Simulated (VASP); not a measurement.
A run of VASP 6.6.1 is set up as follows.

The input INCAR:

```
  PREC = Accurate
  ENCUT = 520
  EDIFF = 1E-6
  ISMEAR = 0
  SIGMA = 0.1
  LREAL = Auto
  LASPH = True
  NELM = 100
  ALGO = Normal
  ISIF = 2
  LWAVE = False
  LCHARG = False
  GGA = PE
  NBANDS = 56
```

The input KPOINTS:

```
Automatic mesh
0
Gamma
  2 2 2
```

POSCAR

```
Be3CdSe4
1.0
    0.0000000000      0.0000000000     -6.2905973607
    0.0000000000     -6.6053454958      0.0000000000
   -7.6704041967      0.0000000000      0.0000000000
Be Cd Se
6 2 8
Direct
    0.5024424945      0.8172096104      1.0000000000
    0.5027953189      0.3385286968      0.7507062501
    0.5027953189      0.3385286968      0.2492937499
    0.0024424945      0.1827903896      0.5000000000
    0.0027953189      0.6614713032      0.2507062501
    0.0027953189      0.6614713032      0.7492937499
    0.4969236822      0.8377625081      0.5000000000
    0.9969236822      0.1622374919      1.0000000000
    0.1432900321      0.7876690116      1.0000000000
    0.1439325770      0.3511524528      0.7236536077
    0.1439325770      0.3511524528      0.2763463923
    0.5788879995      0.1551063922      1.0000000000
    0.6432900321      0.2123309884      0.5000000000
    0.6439325770      0.6488475472      0.2236536077
    0.6439325770      0.6488475472      0.7763463923
    0.0788879995      0.8448936078      0.5000000000
```

Potentials or basis: VASP PAW PBE potentials, release 64 (Be, Cd, Se).

Command:

```console
$ cat potpaw_PBE.64/Be/POTCAR potpaw_PBE.64/Cd/POTCAR potpaw_PBE.64/Se/POTCAR > POTCAR
$ mpirun -np 1 vasp_std > vasp.out
```

Task: What does it give for the largest force?

Result: 0.063 eV/Å.

Task: What does it give for the pressure?

Result: 0.3 GPa.

Task: Predict the band gap on the k mesh.

Result: 2.50 eV.

Stress tensor (GPa, compression positive):
```
0.63 0.00 0.00
0.00 0.13 0.00
0.00 0.00 0.04
```

Caveat: the k points lie up to 0.50 Å⁻¹ apart. A k mesh can miss the band edges.

The PBE single point behind this (16 atoms in its input) took 3.6 min on one MPI rank of Intel Xeon Platinum 8259CL (Skylake/Cascade Lake). The host was shared, so the time is rough.
